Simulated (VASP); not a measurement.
# Fe (Fd-3m) in VASP: notebook

The runs below take Fe through single point, with PBE.

Program: VASP 6.6.1. These are calculated values, not measurements. Logs are shortened: lines on timing, memory, paths and dates and some standing lists are left out, and cuts for length are marked.

### Step 1. The cell of the first run

Symmetry: Fd-3m, No. 227, cubic system. Conventional cell: a = 3.735 Å, b = 3.735 Å, c = 3.735 Å, α = 90.00°, β = 90.00°, γ = 90.00°. Fe (site symmetry -43m) has 4 Fe at 1.62 Å within 2.2 Å.

This isn't the form of Fe at room conditions, which is bcc.

### Step 2. Single point, PBE, collinear spin, ferromagnetic start (6.51 Å³/atom)

Input file INCAR:

```
PREC     = Accurate       # precision mode
ENCUT    = 520            # plane-wave cutoff, eV
EDIFF    = 1E-6           # SCF threshold, eV
ISMEAR   = -1             # smearing method
SIGMA    = 0.08           # smearing width, eV
LREAL    = F              # projectors in reciprocal space
LASPH    = T              # aspherical terms in the spheres
NELM     = 150            # most SCF steps
ALGO     = Normal         # electronic algorithm
ISIF     = 2              # what is computed and relaxed
LWAVE    = F              # write WAVECAR
LCHARG   = T              # write CHGCAR
ISPIN    = 2              # spin polarisation
MAGMOM   = 2.5 2.5        # initial moments
LORBIT   = 11             # projections on sites
LMAXMIX  = 4              # l up to which the mixer works
GGA      = PE             # functional
LELF     = T              # ELF
LVHAR    = T            
NBANDS   = 19             # bands
```

Input file KPOINTS:

```
regular mesh
0
Gamma
  14 14 14
```

Input file POSCAR:

```
Fe
1.0
    0.0000000000      1.8675545207      1.8675545207
    1.8675545207      0.0000000000      1.8675545207
    1.8675545207      1.8675545207      0.0000000000
Fe
2
Direct
   -0.1250000000     -0.1250000000     -0.1250000000
    0.1250000000      0.1250000000      0.1250000000
```

Potentials or basis: VASP PAW PBE potentials, release 64 (Fe).

Command:

```
$ cat potpaw_PBE.64/Fe/POTCAR > POTCAR
$ mpirun -np 1 vasp_std > vasp.out
```

OUTCAR:

```text
PREC = Accurate
   ENCUT = 520
   EDIFF = 1E-6
   ISMEAR = -1
   LREAL = F
   LASPH = T
   NELM = 150
   ISIF = 2
   ISPIN = 2
   LORBIT = 11
   GGA = PE

 ion  position               nearest neighbor table
   1  0.875  0.875  0.875-   2 1.62   2 1.62   2 1.62   2 1.62   2 3.10   2 3.10   2 3.10   2 3.10
                             2 3.10   2 3.10   2 3.10   2 3.10   2 3.10   2 3.10   2 3.10   2 3.10
   2  0.125  0.125  0.125-   1 1.62   1 1.62   1 1.62   1 1.62   1 3.10   1 3.10   1 3.10   1 3.10
                             1 3.10   1 3.10   1 3.10   1 3.10   1 3.10   1 3.10   1 3.10   1 3.10

  LATTYP: Found a face centered cubic cell.
 ALAT       =     3.7351090414

  Lattice vectors:

 A1 = (   0.0000000000,   1.8675545207,   1.8675545207)
 A2 = (   1.8675545207,   0.0000000000,   1.8675545207)
 A3 = (   1.8675545207,   1.8675545207,   0.0000000000)

Analysis of symmetry for initial positions (statically):
=====================================================================
 Subroutine PRICEL returns:
 Original cell was already a primitive cell.

 Routine SETGRP: Setting up the symmetry group for a
 face centered cubic supercell.

 Subroutine GETGRP returns: Found 48 space group operations
 (whereof 12 operations were pure point group operations)
 out of a pool of 48 trial point group operations.

The static configuration has the point symmetry D_3d.
 The point group associated with its full space group is O_h .

Analysis of symmetry for dynamics (positions and initial velocities):
=====================================================================
 Subroutine PRICEL returns:
 Original cell was already a primitive cell.

 Routine SETGRP: Setting up the symmetry group for a
 face centered cubic supercell.

 Subroutine GETGRP returns: Found 48 space group operations
 (whereof 12 operations were pure point group operations)
 out of a pool of 48 trial point group operations.

The dynamic configuration has the point symmetry D_3d.
 The point group associated with its full space group is O_h .

Analysis of structural, dynamic, and magnetic symmetry:
=====================================================================
 Subroutine PRICEL returns:
 Original cell was already a primitive cell.

 Routine SETGRP: Setting up the symmetry group for a
 face centered cubic supercell.

 Subroutine GETGRP returns: Found 48 space group operations
 (whereof 12 operations were pure point group operations)
 out of a pool of 48 trial point group operations.

The overall configuration has the point symmetry D_3d.
 The point group associated with its full space group is O_h .

 Subroutine INISYM returns: Found 48 space group operations
 (whereof 12 operations are pure point group operations),
 and found     1 'primitive' translations

----------------------------------------------------------------------------------------

                                     Primitive cell

  volume of cell :      13.0272

  direct lattice vectors                    reciprocal lattice vectors
     0.000000000  1.867554521  1.867554521    -0.267729801  0.267729801  0.267729801
     1.867554521  0.000000000  1.867554521     0.267729801 -0.267729801  0.267729801
     1.867554521  1.867554521  0.000000000     0.267729801  0.267729801 -0.267729801

  length of vectors
     2.641120932  2.641120932  2.641120932     0.463721618  0.463721618  0.463721618

  position of ions in fractional coordinates (direct lattice)
     0.875000000  0.875000000  0.875000000
     0.125000000  0.125000000  0.125000000

  ion indices of the primitive-cell ions
   primitive index   ion index
                 1           1
                 2           2

----------------------------------------------------------------------------------------

 KPOINTS: regular mesh

Automatic generation of k-mesh.
 Grid dimensions read from file:
 generate k-points for:   14   14   14

 Generating k-lattice:

  Cartesian coordinates                     Fractional coordinates (reciprocal lattice)
[... 46 lines left out ...]
 spin polarized calculation
  energy-cutoff  :      520.00
  volume of cell :       13.03
 maximum number of plane-waves:       360
   NGX =  9   NGY =  9   NGZ =  9

 number of electron      15.9999983 magnetization       0.0000978

 number of electron      15.9999983 magnetization      -0.0000478

 Free energy of the ion-electron system (eV)
  ---------------------------------------------------
  ext. energy  EPLUGINS =         0.00000000
  ---------------------------------------------------
  free energy    TOTEN  =         0.54759789 eV

  energy without entropy =        0.57225665  energy(sigma->0) =        0.55992727

 E-fermi :  13.6824     XC(G=0): -16.1672

 val. band max:       13.6808105931   @ k =   0.5000   0.2857   0.0714
 cond. band min:      13.6897313788   @ k =   0.3571   0.1429   0.0714
 fundamental gap:      0.0089207858
 Fermi energy:        13.6823878552

 spin component 1

 k-point     1 :       0.0000    0.0000    0.0000
  band No.  band energies     occupation
      1       2.8326      1.00000
      2       5.7621      1.00000
      3       5.7621      1.00000
      4       8.2274      1.00000
      5       8.2274      1.00000
      6       8.2274      1.00000
[... 11 lines left out ...]
     18      40.3691      0.00000
     19      47.1688      0.00000
[... 485 lines left out ...]
 k-point    24 :       0.2857    0.1429    0.0000
  band No.  band energies     occupation
      1       4.1893      1.00000
      2       4.7049      1.00000
      3       6.5755      1.00000
      4       8.3293      1.00000
      5       8.7890      1.00000
      6      10.0726      1.00000
[... 11 lines left out ...]
     18      42.2372      0.00000
     19      47.8788      0.00000

 [... further k-points ...]

 spin component 2

 k-point     1 :       0.0000    0.0000    0.0000
  band No.  band energies     occupation
      1       2.8326      1.00000
      2       5.7621      1.00000
      3       5.7621      1.00000
      4       8.2274      1.00000
      5       8.2274      1.00000
      6       8.2274      1.00000
[... 11 lines left out ...]
     18      40.3691      0.00000
     19      47.1688      0.00000
[... 485 lines left out ...]
 k-point    24 :       0.2857    0.1429    0.0000
  band No.  band energies     occupation
      1       4.1894      1.00000
      2       4.7050      1.00000
      3       6.5755      1.00000
      4       8.3293      1.00000
      5       8.7890      1.00000
      6      10.0726      1.00000
[... 11 lines left out ...]
     18      42.2372      0.00000
     19      47.8788      0.00000

 [... further k-points ...]
[... 5 lines left out ...]
  --------------------------------------------------------------------------------------
  -------------------------------------------------------------------------------------
  Total       44.7289592     44.7289592     44.7289592     -0.0000000      0.0000000     -0.0000000
  in kB     5501.0996477   5501.0996477   5501.0996477     -0.0000000      0.0000000     -0.0000000
  external PRESSURE =    5501.0996477 kB  Pullay stress =       0.0000000 kB

 VOLUME and BASIS-vectors are now :
 -----------------------------------------------------------------------------
  energy-cutoff  :      520.00
  volume of cell :       13.03
      direct lattice vectors                 reciprocal lattice vectors
     0.000000000  1.867554521  1.867554521    -0.267729801  0.267729801  0.267729801
     1.867554521  0.000000000  1.867554521     0.267729801 -0.267729801  0.267729801
     1.867554521  1.867554521  0.000000000     0.267729801  0.267729801 -0.267729801

 POSITION                                       TOTAL-FORCE (eV/Angst)
 -----------------------------------------------------------------------------------
      3.26822      3.26822      3.26822        -0.000000      0.000000     -0.000000
      0.46689      0.46689      0.46689         0.000000     -0.000000      0.000000
 -----------------------------------------------------------------------------------
    total drift:                                0.000000     -0.000000     -0.000000

  FREE ENERGIE OF THE ION-ELECTRON SYSTEM (eV)
  ---------------------------------------------------
  free  energy   TOTEN  =         0.5475978852 eV

  energy  without entropy=        0.5722566549  energy(sigma->0) =        0.55992727

 total charge

# of ion       s       p       d       tot
------------------------------------------
    1        0.832   0.964   7.942   9.739
    2        0.832   0.964   7.942   9.739
--------------------------------------------------
tot          1.664   1.929  15.885  19.478

 magnetization (x)

# of ion       s       p       d       tot
------------------------------------------
    1       -0.000  -0.000  -0.000  -0.000
    2       -0.000  -0.000  -0.000  -0.000
--------------------------------------------------
tot         -0.000  -0.000  -0.000  -0.000
```

Wall time 75 s (1 thread of Intel Xeon Platinum 8375C at 2.90GHz (Ice Lake), shared host); peak memory 0.15 GiB.

Results:

```
Free energy            : 0.5476 eV
Pressure               : 550.1 GPa
Band gap on the k mesh : zero (filled and empty bands overlap)
Net moment             : 0.00 μB per cell
```

Levels at points of the mesh, in eV from the Fermi level:
Spin up:
| k point | band 5 | band 6 | band 7 | band 8 | band 9 | band 10 | band 11 | band 12 |
| --- | --- | --- | --- | --- | --- | --- | --- | --- |
| (0.00, 0.00, 0.00) | -5.45 | -5.45 | -1.29 | -1.29 | -1.29 | 3.77 | 3.77 | 20.24 |
| (0.50, 0.00, 0.00) | -6.01 | -5.01 | -0.49 | 1.02 | 1.02 | 2.57 | 2.57 | 7.19 |
| (0.50, 0.50, 0.00) | -2.36 | -2.36 | -0.19 | -0.19 | 2.90 | 2.90 | 6.38 | 6.38 |
Spin down:
```csv
k point,band 5,band 6,band 7,band 8,band 9,band 10,band 11,band 12
"(0.00, 0.00, 0.00)",-5.45,-5.45,-1.29,-1.29,-1.29,3.77,3.77,20.24
"(0.50, 0.00, 0.00)",-6.01,-5.01,-0.49,1.02,1.02,2.57,2.57,7.19
"(0.50, 0.50, 0.00)",-2.36,-2.36,-0.19,-0.19,2.90,2.90,6.38,6.38
```

Caveat: atoms lie so close that the PAW spheres overlap strongly, which falsifies energies and pressures; the cell stands under pressure; the moments typed at the start vanished in this run.

### Step 3. Single point, PBE, collinear spin, ferromagnetic start (7.53 Å³/atom)

This run uses another cell than the first one, of 7.53 Å³/atom.

Input file INCAR:

```
  ALGO = Normal
  EDIFF = 1E-6
  ENCUT = 520
  GGA = PE
  ISIF = 2
  ISMEAR = -1
  ISPIN = 2
  LASPH = T
  LCHARG = T
  LELF = T
  LMAXMIX = 4
  LORBIT = 11
  LREAL = F
  LVHAR = T
  LWAVE = F
  MAGMOM = 2.5 2.5
  NBANDS = 19
  NELM = 150
  PREC = Accurate
  SIGMA = 0.08
```

Input file KPOINTS:

```
k-points
0
Gamma
  14 14 14
```

Input file POSCAR:

```
Fe
1.0
    0.0000000000      1.9597630538      1.9597630538
    1.9597630538      0.0000000000      1.9597630538
    1.9597630538      1.9597630538      0.0000000000
Fe
2
Direct
   -0.1250000000     -0.1250000000     -0.1250000000
    0.1250000000      0.1250000000      0.1250000000
```

Potentials or basis: VASP PAW PBE potentials, release 64 (Fe).

Command:

```
$ cat potpaw_PBE.64/Fe/POTCAR > POTCAR
$ mpirun -np 1 vasp_std > vasp.out
```

Run time: 80 s. Hardware: 1 thread of Intel Xeon Platinum 8375C at 2.90GHz (Ice Lake), shared host; peak memory 0.17 GiB.

The run converged. Its results:

```
Free energy            : -5.0709 eV
Pressure               : 353.1 GPa
Band gap on the k mesh : zero (filled and empty bands overlap)
Net moment             : 0.00 μB per cell
```

Levels at points of the mesh, in eV from the Fermi level:
Spin up:
```
           k point  band 4  band 5  band 6  band 7  band 8  band 9  band 10  band 11  band 12  band 13
(0.00, 0.00, 0.00)   -4.79   -4.79   -4.79   -0.96   -0.96   -0.96     3.14     3.14    19.58    20.12
(0.50, 0.00, 0.00)   -5.20   -5.20   -4.60   -0.91    0.75    0.75     2.28     2.28     5.90    16.57
(0.50, 0.50, 0.00)   -5.04   -1.94   -1.94   -0.66   -0.66    2.62     2.62     5.44     5.44     9.11
```
Spin down:
```tsv
k point	band 6	band 7	band 8	band 9	band 10	band 11
(0.00, 0.00, 0.00)	-4.79	-0.96	-0.96	-0.96	3.14	3.14
(0.50, 0.00, 0.00)	-4.60	-0.91	0.75	0.75	2.28	2.28
(0.50, 0.50, 0.00)	-1.94	-0.66	-0.66	2.62	2.62	5.44
```

Caveat: atoms lie so close that the PAW spheres overlap strongly, which falsifies energies and pressures; the cell stands under pressure; the moments typed at the start vanished in this run.

### Step 4. Single point, PBE, collinear spin, ferromagnetic start (8.68 Å³/atom)

This run uses another cell than the first one, of 8.68 Å³/atom.

Input file INCAR:

```
SYSTEM = Fe
PREC = Accurate
ENCUT = 520
EDIFF = 1E-6
ISMEAR = -1
SIGMA = 0.08
LREAL = .FALSE.
LASPH = .TRUE.
NELM = 150
ALGO = Normal
ISIF = 2
LWAVE = .FALSE.
LCHARG = .TRUE.
ISPIN = 2
MAGMOM = 2.5 2.5
LORBIT = 11
LMAXMIX = 4
GGA = PE
LELF = .TRUE.
LVHAR = .TRUE.
NBANDS = 19
```

Input file KPOINTS:

```
regular mesh
0
G
  14 14 14
  0 0 0
```

Input file POSCAR:

```
Fe
1.0
    0.0000000000      2.0555097202      2.0555097202
    2.0555097202      0.0000000000      2.0555097202
    2.0555097202      2.0555097202      0.0000000000
Fe
2
Direct
   -0.1250000000     -0.1250000000     -0.1250000000
    0.1250000000      0.1250000000      0.1250000000
```

Command:

```
$ cat potpaw_PBE.64/Fe/POTCAR > POTCAR
$ mpirun -np 1 vasp_std > vasp.out
```

Run time: 89 s. Hardware: 1 thread of Intel Xeon Platinum 8375C at 2.90GHz (Ice Lake), shared host; peak memory 0.17 GiB.

Results (log left out):

```yaml
Free_energy: -9.0766 eV
Pressure: 212.5 GPa
Band_gap_on_the_k_mesh: zero (filled and empty bands overlap)
Net_moment: 0.00 μB per cell
```

Levels at points of the mesh, in eV from the Fermi level:
Spin up:
```csv
k point,band 4,band 5,band 6,band 7,band 8,band 9,band 10,band 11,band 12,band 13
"(0.00, 0.00, 0.00)",-4.19,-4.19,-4.19,-0.76,-0.76,-0.76,2.59,2.59,18.87,18.95
"(0.50, 0.00, 0.00)",-4.46,-4.46,-4.25,-1.13,0.55,0.55,1.96,1.96,4.87,15.52
"(0.50, 0.50, 0.00)",-4.33,-1.58,-1.58,-1.00,-1.00,2.28,2.28,4.67,4.67,7.97
```
Spin down:
```
           k point  band 5  band 6  band 7  band 8  band 9  band 10  band 11  band 12
(0.00, 0.00, 0.00)   -4.19   -4.19   -0.76   -0.76   -0.76     2.59     2.59    18.87
(0.50, 0.00, 0.00)   -4.46   -4.25   -1.13    0.55    0.55     1.96     1.96     4.87
(0.50, 0.50, 0.00)   -1.58   -1.58   -1.00   -1.00    2.28     2.28     4.67     4.67
```

Caveat: atoms lie so close that the PAW spheres overlap strongly, which falsifies energies and pressures; the cell stands under pressure; the moments typed at the start vanished in this run.

### Step 5. Single point, PBE, collinear spin, ferromagnetic start (9.84 Å³/atom)

This run uses another cell than the first one, of 9.84 Å³/atom.

Input file INCAR:

```
SYSTEM = Fe
  ALGO = Normal
  EDIFF = 1E-6
  ENCUT = 520
  GGA = PE
  ISIF = 2
  ISMEAR = -1
  ISPIN = 2
  LASPH = .TRUE.
  LCHARG = .FALSE.
  LMAXMIX = 4
  LORBIT = 11
  LREAL = .FALSE.
  LWAVE = .FALSE.
  MAGMOM = 2.5 2.5
  NBANDS = 19
  NELM = 150
  PREC = Accurate
  SIGMA = 0.08
```

Input file KPOINTS:

```
k-points
0
G
  14 14 14
  0 0 0
```

Input file POSCAR:

```
Fe
1.0
    0.0000000000      2.1430818371      2.1430818371
    2.1430818371      0.0000000000      2.1430818371
    2.1430818371      2.1430818371      0.0000000000
Fe
2
Direct
   -0.1250000000     -0.1250000000     -0.1250000000
    0.1250000000      0.1250000000      0.1250000000
```

Command:

```
$ cat potpaw_PBE.64/Fe/POTCAR > POTCAR
$ mpirun -np 1 vasp_std > vasp.out
```

Run time: 87 s. Hardware: 1 thread of Intel Xeon Platinum 8375C at 2.90GHz (Ice Lake), shared host; peak memory 0.18 GiB.

Results (log left out):

* Free energy: -11.4690 eV
* Pressure: 125.3 GPa
* Band gap on the k mesh: zero (filled and empty bands overlap)
* Net moment: 0.00 μB per cell

Levels at points of the mesh, in eV from the Fermi level:
Spin up:
| k point | band 4 | band 5 | band 6 | band 7 | band 8 | band 9 | band 10 | band 11 | band 12 | band 13 |
| --- | --- | --- | --- | --- | --- | --- | --- | --- | --- | --- |
| (0.00, 0.00, 0.00) | -3.69 | -3.69 | -3.69 | -0.64 | -0.64 | -0.64 | 2.17 | 2.17 | 17.90 | 17.90 |
| (0.50, 0.00, 0.00) | -3.98 | -3.87 | -3.87 | -1.21 | 0.41 | 0.41 | 1.68 | 1.68 | 4.13 | 14.74 |
| (0.50, 0.50, 0.00) | -3.76 | -1.31 | -1.31 | -1.20 | -1.20 | 1.98 | 1.98 | 4.10 | 4.10 | 7.17 |
Spin down:
```tsv
k point	band 6	band 7	band 8	band 9	band 10	band 11
(0.00, 0.00, 0.00)	-3.69	-0.64	-0.64	-0.64	2.17	2.17
(0.50, 0.00, 0.00)	-3.87	-1.21	0.41	0.41	1.68	1.68
(0.50, 0.50, 0.00)	-1.31	-1.20	-1.20	1.98	1.98	4.10
```

Caveat: atoms lie so close that the PAW spheres overlap strongly, which falsifies energies and pressures; the cell stands under pressure; the moments typed at the start vanished in this run.

### Step 6. Single point, PBE, collinear spin, ferromagnetic start (11.00 Å³/atom)

This run uses another cell than the first one, of 11.00 Å³/atom.

Input file INCAR:

```
SYSTEM = Fe
ALGO = Normal
EDIFF = 1E-7
ENCUT = 520
GGA = PE
ISIF = 2
ISMEAR = -1
ISPIN = 2
LASPH = .TRUE.
LCHARG = .FALSE.
LMAXMIX = 4
LORBIT = 11
LREAL = .FALSE.
LWAVE = .FALSE.
MAGMOM = 2.5 2.5
NBANDS = 19
NELM = 150
PREC = Accurate
SIGMA = 0.08
```

KPOINTS is that of step 5.

Input file POSCAR:

```
Fe
1.0
    0.0000000000      2.2240283321      2.2240283321
    2.2240283321      0.0000000000      2.2240283321
    2.2240283321      2.2240283321      0.0000000000
Fe
2
Direct
   -0.1250000000     -0.1250000000     -0.1250000000
    0.1250000000      0.1250000000      0.1250000000
```

Potentials or basis: VASP PAW PBE potentials, release 64 (Fe).

Command:

```
$ cat potpaw_PBE.64/Fe/POTCAR > POTCAR
$ mpirun -np 1 vasp_std > vasp.out
```

It took 96 s on 1 thread of Intel Xeon Platinum 8375C at 2.90GHz (Ice Lake), shared host; peak memory 0.19 GiB.

The run converged. Its results:

```
Free energy            : -12.8540 eV
Pressure               : 70.5 GPa
Band gap on the k mesh : zero (filled and empty bands overlap)
Net moment             : 0.00 μB per cell
```

Levels at points of the mesh, in eV from the Fermi level:
Spin up:
| k point | band 6 | band 7 | band 8 | band 9 | band 10 | band 11 |
| --- | --- | --- | --- | --- | --- | --- |
| (0.00, 0.00, 0.00) | -3.29 | -0.55 | -0.55 | -0.55 | 1.85 | 1.85 |
| (0.50, 0.00, 0.00) | -3.40 | -1.22 | 0.32 | 0.32 | 1.45 | 1.45 |
| (0.50, 0.50, 0.00) | -1.30 | -1.10 | -1.10 | 1.72 | 1.72 | 3.65 |
Spin down:
```csv
k point,band 5,band 6,band 7,band 8,band 9,band 10,band 11,band 12
"(0.00, 0.00, 0.00)",-3.29,-3.29,-0.55,-0.55,-0.55,1.85,1.85,16.93
"(0.50, 0.00, 0.00)",-3.40,-3.40,-1.22,0.32,0.32,1.45,1.45,3.57
"(0.50, 0.50, 0.00)",-1.30,-1.30,-1.10,-1.10,1.72,1.72,3.65,3.65
```

Caveat: atoms lie so close that the PAW spheres overlap strongly, which falsifies energies and pressures; the cell stands under pressure; the moments typed at the start vanished in this run.

The gap in the log of VASP goes by the Fermi energy; the results here count the filled bands.